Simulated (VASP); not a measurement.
Write the native input for VASP 6.6.1 that does the following.

```
Task                   : single point
Functional             : PBEsol
Potentials or basis    : VASP PAW PBE potentials, release 64 (Tl_d)
Cutoff                 : 520 eV
k mesh                 : 18 × 18 × 18
Occupations            : gaussian, width 0.15 eV
Spin                   : no spin polarisation
Dipole correction      : no
Further INCAR settings : ALGO = Fast; EDIFF = 1e-06; NBANDS = 12
```

The structure of Tl lies in POSCAR:

```
Tl
1.0
   -1.8924750000      1.8924750000      1.9410000000
    1.8924750000     -1.8924750000      1.9410000000
    1.8924750000      1.8924750000     -1.9410000000
Tl
1
Direct
    0.0000000000      0.0000000000      0.0000000000
```

This cell differs from its parent crystal: strain -0.0250 x Voigt [1, 1, 0, 0, 0, 0].

The input as run:

INCAR

```
SYSTEM = Tl
  PREC = Accurate
  ENCUT = 520
  EDIFF = 1E-6
  ISMEAR = 0
  SIGMA = 0.15
  LREAL = .False.
  LASPH = .True.
  NELM = 100
  ALGO = Fast
  ISIF = 2
  LWAVE = .False.
  LCHARG = .False.
  GGA = PS
  NBANDS = 12
```

KPOINTS

```
Automatic mesh
0
Gamma
  18 18 18
  0 0 0
```

Potentials or basis: VASP PAW PBE potentials, release 64 (Tl_d).

Run with:

```bash
$ cat potpaw_PBE.64/Tl_d/POTCAR > POTCAR
$ mpirun -np 1 vasp_std > vasp.out
```

It gave:

* Pressure: 1.0 GPa
* Band gap on the k mesh: zero (an odd number of electrons rules out a gap without spin polarisation)

Caveat: the cell differs from its parent crystal (strain -0.0250 x Voigt [1, 1, 0, 0, 0, 0]); the PAW data sets were made with another functional, which shifts forces and pressure a little; spin-orbit coupling is left out, which moves the levels of the heavy elements.

Run time: 5.2 min on 1 thread of Intel Xeon 8259CL, with other jobs on the host, peak memory 0.28 GiB.
